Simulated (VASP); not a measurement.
A run of VASP 6.6.1 is set up as follows.

The input INCAR:

```
PREC = Accurate
ENCUT = 520
EDIFF = 1E-7
ISMEAR = 0
SIGMA = 0.15
LREAL = False
LASPH = True
NELM = 60
ALGO = Normal
ISIF = 2
LWAVE = False
LCHARG = False
GGA = PE
NBANDS = 36
```

Contents of KPOINTS:

```
regular mesh
0
Gamma
  10 10 10
```

Contents of POSCAR:

```
CoSi
1.0
    4.4308490675      0.0000000000      0.0000000000
    0.0000000000      4.4308490675      0.0000000000
    0.0000000000      0.0000000000      4.4308490675
Co Si
4 4
Direct
    0.1411098402      0.1411098402      0.1411098402
    0.3588901598      0.8588901598      0.6411098402
    0.6411098402      0.3588901598      0.8588901598
    0.8588901598      0.6411098402      0.3588901598
    0.8428292902      0.8428292902      0.8428292902
    0.6571707098      0.1571707098      0.3428292902
    0.3428292902      0.6571707098      0.1571707098
    0.1571707098      0.3428292902      0.6571707098
```

Potentials or basis: VASP PAW PBE potentials, release 64 (Co, Si).

Run with:

```bash
$ cat potpaw_PBE.64/Co/POTCAR potpaw_PBE.64/Si/POTCAR > POTCAR
$ mpirun -np 1 vasp_std > vasp.out
```

Problem. Predict the pressure.

Solution. 0.5 GPa.

Problem. What does it give for the largest force?

Solution. 0.223 eV/Å.

Problem. Estimate the band gap on the k mesh.

Solution. Zero (bands 26 and 27 overlap by 0.21 eV).

Forces in eV/Å, atoms in the order of the input:
```
Co   0.129  0.129  0.129
Co  -0.129 -0.129  0.129
Co   0.129 -0.129 -0.129
Co  -0.129  0.129 -0.129
Si   0.001  0.001  0.001
Si  -0.001 -0.001  0.001
Si   0.001 -0.001 -0.001
Si  -0.001  0.001 -0.001
```

Caveat: the cell differs from its parent crystal (atoms displaced along a vibrational mode); the run has no spin polarisation. Spin polarisation is off, so any magnetic state and its effect on volume and gap are missing.

Cost: the PBE single point behind this (8 atoms in its input) took 3.1 min of wall time on one MPI rank of Intel Xeon Platinum 8124M (Skylake/Cascade Lake). The host was shared with other jobs.
